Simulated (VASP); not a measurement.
# Cr (Fm-3m) in VASP: a series of runs

Runs on Cr. Level: PBEsol. Tasks: single point, relaxation of cell and atoms.

Everything below comes from runs of VASP 6.6.1. Logs are shortened: lines on timing, memory, paths and dates and some standing lists are left out, and cuts for length are marked.

## Step 1: The cell of the first run

It takes space group Fm-3m (No. 225, cubic). Conventional cell: a = 3.578 Å, b = 3.578 Å, c = 3.578 Å, α = 90.00°, β = 90.00°, γ = 90.00°. Cr (site symmetry m-3m) has 12 Cr at 2.53 Å within 3.3 Å.

## Step 2: Single point, PBEsol

Contents of INCAR:

```
  ALGO = Normal
  EDIFF = 1E-6
  ENCUT = 520
  GGA = PS
  ISIF = 2
  ISMEAR = 0
  LASPH = T
  LCHARG = F
  LREAL = F
  LWAVE = F
  NBANDS = 12
  NELM = 60
  PREC = Accurate
  SIGMA = 0.1
```

Contents of KPOINTS:

```
k-points
0
Gamma
  20 20 20
```

Contents of POSCAR:

```
Cr
1.0
    0.0000000000      1.7890644720      1.7890644720
    1.7890644720      0.0000000000      1.7890644720
    1.7890644720      1.7890644720      0.0000000000
Cr
1
Direct
    0.0000000000      0.0000000000      0.0000000000
```

Potentials or basis: VASP PAW PBE potentials, release 64 (Cr_pv).

On the command line:

```
$ cat potpaw_PBE.64/Cr_pv/POTCAR > POTCAR
$ mpirun -np 1 vasp_std > vasp.out
```

OUTCAR:

```text
EDIFF = 1E-6
   ENCUT = 520
   GGA = PS
   ISIF = 2
   ISMEAR = 0
   LASPH = T
   LREAL = F
   NELM = 60
   PREC = Accurate

 ion  position               nearest neighbor table
   1  0.000  0.000  0.000-

  LATTYP: Found a face centered cubic cell.
 ALAT       =     3.5781289440

  Lattice vectors:

 A1 = (   0.0000000000,   1.7890644720,   1.7890644720)
 A2 = (   1.7890644720,   0.0000000000,   1.7890644720)
 A3 = (   1.7890644720,   1.7890644720,   0.0000000000)

Analysis of symmetry for initial positions (statically):
=====================================================================
 Subroutine PRICEL returns:
 Original cell was already a primitive cell.

 Routine SETGRP: Setting up the symmetry group for a
 face centered cubic supercell.

 Subroutine GETGRP returns: Found 48 space group operations
 (whereof 48 operations were pure point group operations)
 out of a pool of 48 trial point group operations.

The static configuration has the point symmetry O_h .

Analysis of symmetry for dynamics (positions and initial velocities):
=====================================================================
 Subroutine PRICEL returns:
 Original cell was already a primitive cell.

 Routine SETGRP: Setting up the symmetry group for a
 face centered cubic supercell.

 Subroutine GETGRP returns: Found 48 space group operations
 (whereof 48 operations were pure point group operations)
 out of a pool of 48 trial point group operations.

The dynamic configuration has the point symmetry O_h .

 Subroutine INISYM returns: Found 48 space group operations
 (whereof 48 operations are pure point group operations),
 and found     1 'primitive' translations

----------------------------------------------------------------------------------------

                                     Primitive cell

  volume of cell :      11.4527

  direct lattice vectors                    reciprocal lattice vectors
     0.000000000  1.789064472  1.789064472    -0.279475674  0.279475674  0.279475674
     1.789064472  0.000000000  1.789064472     0.279475674 -0.279475674  0.279475674
     1.789064472  1.789064472  0.000000000     0.279475674  0.279475674 -0.279475674

  length of vectors
     2.530119240  2.530119240  2.530119240     0.484066068  0.484066068  0.484066068

  position of ions in fractional coordinates (direct lattice)
     0.000000000  0.000000000  0.000000000

  ion indices of the primitive-cell ions
   primitive index   ion index
                 1           1

----------------------------------------------------------------------------------------

 KPOINTS: k-points

Automatic generation of k-mesh.
 Grid dimensions read from file:
 generate k-points for:   20   20   20

 Generating k-lattice:

  Cartesian coordinates                     Fractional coordinates (reciprocal lattice)
    -0.013973784  0.013973784  0.013973784     0.050000000  0.000000000  0.000000000
     0.013973784 -0.013973784  0.013973784     0.000000000  0.050000000  0.000000000
     0.013973784  0.013973784 -0.013973784     0.000000000  0.000000000  0.050000000

  Length of vectors
     0.024203303  0.024203303  0.024203303

  Shift w.r.t. Gamma in fractional coordinates (k-lattice)
     0.000000000  0.000000000  0.000000000

 Subroutine IBZKPT returns following result:
 ===========================================

 Found    256 irreducible k-points:

 Following reciprocal coordinates:
            Coordinates               Weight
  0.000000  0.000000  0.000000      1.000000
  0.050000  0.000000  0.000000      8.000000
  0.100000  0.000000  0.000000      8.000000
  0.150000  0.000000  0.000000      8.000000
  0.200000  0.000000  0.000000      8.000000
  0.250000  0.000000  0.000000      8.000000
[... 16 lines left out ...]
 -0.400000  0.050000  0.000000     24.000000
 -0.350000  0.050000  0.000000     24.000000
 [... further k-points ...]
   k-points           NKPTS =    256   k-points in BZ     NKDIM =    256   number of bands    NBANDS=     12
   number of dos      NEDOS =    301   number of ions     NIONS =      1
   total plane-waves  NPLWV =   8000
   dimension x,y,z NGX =    20 NGY =   20 NGZ =   20
   dimension x,y,z NGXF=    40 NGYF=   40 NGZF=   40
   ions per type =               1
   NGX,Y,Z   is equivalent  to a cutoff of  13.14, 13.14, 13.14 a.u.
   NGXF,Y,Z  is equivalent  to a cutoff of  26.28, 26.28, 26.28 a.u.
 SYSTEM =  unknown system
   PREC   = accura    normal or accurate (medium, high low for compatibility)
   ISTART =      0    job   : 0-new  1-cont  2-samecut
   ICHARG =      2    charge: 1-file 2-atom 10-const
   ISPIN  =      1    spin polarized calculation?
   LNONCOLLINEAR =      F non collinear calculations
   LSORBIT =      F    spin-orbit coupling
   LASPH  =      T    aspherical Exc in radial PAW
   ENCUT  =  520.0 eV  38.22 Ry    6.18 a.u.   4.70  4.70  4.70*2*pi/ulx,y,z
   NELM   =     60;   NELMIN=  2; NELMDL= -5     # of ELM steps
   EDIFF  = 0.1E-05   stopping-criterion for ELM
   LREAL  =      F    real-space projection
   EDIFFG = 0.1E-04   stopping-criterion for IOM
   NSW    =      0    number of steps for IOM
   IBRION =     -1    ionic relax: 0-MD 1-quasi-New 2-CG
   NFREE  =      0    steps in history (QN), initial steepest desc. (CG)
   ISIF   =      2    stress and relaxation
   ISYM   =      2    0-nonsym 1-usesym 2-fastsym
   POTIM  = 0.5000    time-step for ionic-motion
   TEBEG  =    0.0;   TEEND  =   0.0 temperature during run
   PSTRESS=    0.0 pullay stress
   NELECT =      12.0000    total number of electrons
   NUPDOWN=      -1.0000    fix difference up-down
   EMIN   =  10.00;   EMAX   =-10.00  energy-range for DOS
   EFERMI =   0.00;   METHOD = LEGACY
   ISMEAR =     0;   SIGMA  =   0.10  broadening in eV -4-tet -1-fermi 0-gaus
   EFERMI_NEDOS =   21; number of points for ismear=-14 and -15
   IALGO  =     38    algorithm
   IMIX   =      4    mixing-type and parameters
     AMIX     =   0.40;   BMIX     =  1.00
     AMIX_MAG =   1.60;   BMIX_MAG =  1.00
  volume/ion in A,a.u.               =      11.45        77.29
  Fermi-wavevector in a.u.,A,eV,Ry     =   1.662772  3.142183 37.617514  2.764809
  Thomas-Fermi vector in A             =   2.749604
   LORBIT       =      0    0 simple, 1 ext, 2 COOP (PROOUT), +10 PAW based schemes
   GGA     = PS    functional components
   LHFCALC =     F    Hartree Fock is set to
   AEXX    =    0.0000 exact exchange contribution
   IVDW    =     0    specifies the selected vdW correction
   LEPSILON=     F    determine dielectric tensor
   LRPA    =     F    only Hartree local field effects (RPA)
 non-spin polarized calculation
 Gauss-broadening in eV      SIGMA  =   0.10
  energy-cutoff  :      520.00
  volume of cell :       11.45
 maximum number of plane-waves:       331
   NGX =  9   NGY =  9   NGZ =  9

 number of electron      12.0000005 magnetization

 Free energy of the ion-electron system (eV)
  ---------------------------------------------------
  ext. energy  EPLUGINS =         0.00000000
  ---------------------------------------------------
  free energy    TOTEN  =        -9.83801823 eV

  energy without entropy =       -9.82958928  energy(sigma->0) =       -9.83380375

 E-fermi :  10.6740     XC(G=0): -13.8694

 val. band max:       10.6637031252   @ k =   0.2000   0.1000   0.0000
 cond. band min:      10.6799020711   @ k =  -0.2500   0.1000   0.0000
 fundamental gap:      0.0161989459
 Fermi energy:        10.6739708522

 k-point     1 :       0.0000    0.0000    0.0000
  band No.  band energies     occupation
      1     -31.4662      2.00000
      2     -31.4662      2.00000
      3     -31.4662      2.00000
      4       3.0379      2.00000
      5      10.2336      2.00000
      6      10.2336      2.00000
      7      10.2336      2.00000
      8      12.0654      0.00000
      9      12.0654      0.00000
     10      18.2323      0.00000
     11      30.7251      0.00000
     12      36.5188      0.00000

 k-point     2 :       0.0500    0.0000    0.0000
  band No.  band energies     occupation
      1     -31.4907      2.00000
      2     -31.4693      2.00000
      3     -31.4693      2.00000
      4       3.1434      2.00000
      5      10.1817      2.00000
      6      10.2697      2.00000
      7      10.2697      2.00000
      8      12.0444      0.00000
      9      12.0444      0.00000
     10      18.2322      0.00000
     11      30.7776      0.00000
     12      35.5849      0.00000

 k-point     3 :       0.1000    0.0000    0.0000
  band No.  band energies     occupation
      1     -31.5614      2.00000
      2     -31.4780      2.00000
      3     -31.4780      2.00000
      4       3.4527      2.00000
      5      10.0391      2.00000
      6      10.3662      1.99999
      7      10.3662      1.99999
      8      11.9953      0.00000
      9      11.9953      0.00000
     10      18.2322      0.00000
     11      30.8338      0.00000
     12      33.8567      0.00000
[... 286 lines left out ...]
 k-point    23 :      -0.4000    0.0500    0.0000
  band No.  band energies     occupation
      1     -32.3559      2.00000
      2     -31.6035      2.00000
      3     -31.5780      2.00000
      4       6.6456      2.00000
      5      10.0744      2.00000
      6      10.2032      2.00000
      7      10.7663      0.19143
      8      13.0485      0.00000
      9      13.5235      0.00000
     10      18.2305      0.00000
     11      21.5894      0.00000
     12      29.9030      0.00000

 k-point    24 :      -0.3500    0.0500    0.0000
  band No.  band energies     occupation
      1     -32.2665      2.00000
      2     -31.5943      2.00000
      3     -31.5627      2.00000
      4       6.4948      2.00000
      5      10.1005      2.00000
      6      10.2442      2.00000
      7      10.3032      2.00000
      8      12.7357      0.00000
      9      13.2347      0.00000
     10      18.2312      0.00000
     11      23.0073      0.00000
     12      30.2691      0.00000

 [... further k-points ...]
[... 5 lines left out ...]
  --------------------------------------------------------------------------------------
  -------------------------------------------------------------------------------------
  Total       -0.0364421     -0.0364421     -0.0364421      0.0000000      0.0000000      0.0000000
  in kB       -5.0980696     -5.0980696     -5.0980696      0.0000000      0.0000000      0.0000000
  external PRESSURE =      -5.0980696 kB  Pullay stress =       0.0000000 kB

 VOLUME and BASIS-vectors are now :
 -----------------------------------------------------------------------------
  energy-cutoff  :      520.00
  volume of cell :       11.45
      direct lattice vectors                 reciprocal lattice vectors
     0.000000000  1.789064472  1.789064472    -0.279475674  0.279475674  0.279475674
     1.789064472  0.000000000  1.789064472     0.279475674 -0.279475674  0.279475674
     1.789064472  1.789064472  0.000000000     0.279475674  0.279475674 -0.279475674

 POSITION                                       TOTAL-FORCE (eV/Angst)
 -----------------------------------------------------------------------------------
      0.00000      0.00000      0.00000         0.000000     -0.000000      0.000000
 -----------------------------------------------------------------------------------
    total drift:                               -0.000000     -0.000000     -0.000000

  FREE ENERGIE OF THE ION-ELECTRON SYSTEM (eV)
  ---------------------------------------------------
  free  energy   TOTEN  =        -9.8380182281 eV

  energy  without entropy=       -9.8295892790  energy(sigma->0) =       -9.83380375
```

Wall time 20 s (1 thread of AMD EPYC 7R13 (Zen 3), shared host); peak memory 0.12 GiB.

Results:

```
Free energy            : -9.8380 eV
Pressure               : -0.5 GPa
Band gap on the k mesh : zero (band 6 reaches 13.31 eV, above the bottom of band 7 at 10.23 eV)
```

Caveat: the PAW data sets were made with another functional, which shifts forces and pressure a little; the run has no spin polarisation.

## Step 3: Relaxation of cell and atoms, PBEsol

This run uses another cell than the first one, of 11.52 Å³/atom, 1.006 times its volume.

Contents of INCAR:

```
SYSTEM = Cr
PREC = Accurate
ENCUT = 600
EDIFF = 1E-6
ISMEAR = 0
SIGMA = 0.1
LREAL = .FALSE.
LASPH = .TRUE.
NELM = 100
ALGO = Normal
ISIF = 3
LWAVE = .FALSE.
LCHARG = .FALSE.
GGA = PS
IBRION = 2
NSW = 80
EDIFFG = -0.01
```

Contents of KPOINTS:

```
regular mesh
0
G
  20 20 20
  0 0 0
```

Contents of POSCAR:

```
Cr
1.0
    0.0000000000      1.7923513836      1.7923513836
    1.7923513836      0.0000000000      1.7923513836
    1.7923513836      1.7923513836      0.0000000000
Cr
1
Direct
    0.0000000000      0.0000000000      0.0000000000
```

Potentials or basis: VASP PAW PBE potentials, release 64 (Cr_pv).

On the command line:

```
$ cat potpaw_PBE.64/Cr_pv/POTCAR > POTCAR
$ mpirun -np 1 vasp_std > vasp.out
```

It took 22 s on 1 thread of Intel Xeon 6975P-C (Granite Rapids), shared host; peak memory 0.15 GiB.

It converged, with:

| Property | Result |
| --- | --- |
| Free energy | -9.8380 eV |
| Relaxed volume | 11.43 Å³/atom |
| Relaxed cell | a = 2.528 Å, b = 2.528 Å, c = 2.528 Å, α = 60.00°, β = 60.00°, γ = 60.00° |
| Space group after relaxing (to 0.05 Å) | Fm-3m (No. 225) |
| Energy gained by relaxing | 0.6 meV/atom |
| Ionic steps | 3 |
| Pressure after relaxing | 0.0 GPa |
| Band gap on the k mesh | zero (band 6 reaches 13.35 eV, above the bottom of band 7 at 10.26 eV) |

Step by step:
```csv
step,energy change (eV),largest force (eV/Å),pressure (GPa),volume (Å³)
1,0.0000,0.0000,-1.98,11.52
2,0.0010,0.0000,3.45,11.28
3,-0.0006,0.0000,-0.03,11.43
```

Final structure:
```cif
data_structure
_symmetry_space_group_name_H-M 'P 1'
_symmetry_Int_Tables_number 1
_cell_length_a 2.5282
_cell_length_b 2.5282
_cell_length_c 2.5282
_cell_angle_alpha 60.000
_cell_angle_beta 60.000
_cell_angle_gamma 60.000
_cell_volume 11.43
loop_
_atom_site_label
_atom_site_type_symbol
_atom_site_fract_x
_atom_site_fract_y
_atom_site_fract_z
_atom_site_occupancy
Cr1 Cr 0.00000 0.00000 0.00000 1
```

Levels at points of the mesh, in eV from the Fermi level:
```csv
k point,band 4,band 5,band 6,band 7,band 8,band 9
"(0.00, 0.00, 0.00)",-7.64,-0.44,-0.44,-0.44,1.40,1.40
"(0.50, 0.00, 0.00)",-4.06,-0.59,-0.59,0.92,2.69,2.69
"(0.50, 0.50, 0.00)",-4.34,-3.44,2.64,3.04,3.04,3.90
```

Caveat: the PAW data sets were made with another functional, which shifts forces and pressure a little; the run has no spin polarisation. Spin polarisation is off, so any magnetic state and its effect on volume and gap are missing.
